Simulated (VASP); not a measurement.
Set up this calculation in VASP 6.6.1, as the native input.

```yaml
Task: single point
Functional: LDA
Potentials_or_basis: VASP PAW LDA potentials, release 64 (Al, P)
Cutoff: 500 eV
k_mesh: 10 × 10 × 10
Occupations: gaussian, width 0.05 eV
Spin: no spin polarisation
Dipole_correction: no
Further_INCAR_settings: ALGO = Normal; EDIFF = 1e-06; NBANDS = 11
```

The structure of AlP lies in POSCAR:

```
AlP
1.0
    0.0000000000      2.8215597561      2.8215597561
    2.8215597561      0.0000000000      2.8215597561
    2.8215597561      2.8215597561      0.0000000000
Al P
1 1
Direct
    0.0000000000      0.0000000000      0.0000000000
    0.7500000000      0.7500000000      0.7500000000
```

This cell differs from its parent crystal: volume 22.463 Å^3 an atom, c/a of the conventional cell 1.0000.

The input as run:

INCAR

```
PREC = Accurate
ENCUT = 500
EDIFF = 1E-6
ISMEAR = 0
SIGMA = 0.05
LREAL = F
LASPH = T
NELM = 120
ALGO = Normal
ISIF = 2
LWAVE = F
LCHARG = F
NBANDS = 11
GGA_COMPAT = F
```

KPOINTS

```
regular mesh
0
Gamma
  10 10 10
```

Potentials or basis: VASP PAW LDA potentials, release 64 (Al, P).

The run is started by

```sh
$ cat potpaw_LDA.64/Al/POTCAR potpaw_LDA.64/P/POTCAR > POTCAR
$ mpirun -np 1 vasp_std > vasp.out
```

It gave:

```yaml
Pressure: -8.0 GPa
Band_gap_on_the_k_mesh: 1.61 eV, indirect (least direct gap 2.30 eV)
```

Run time: 11 s on 1 thread of Intel(R) Xeon(R) 6975P-C (Granite Rapids), on a shared host, peak memory 0.14 GiB.
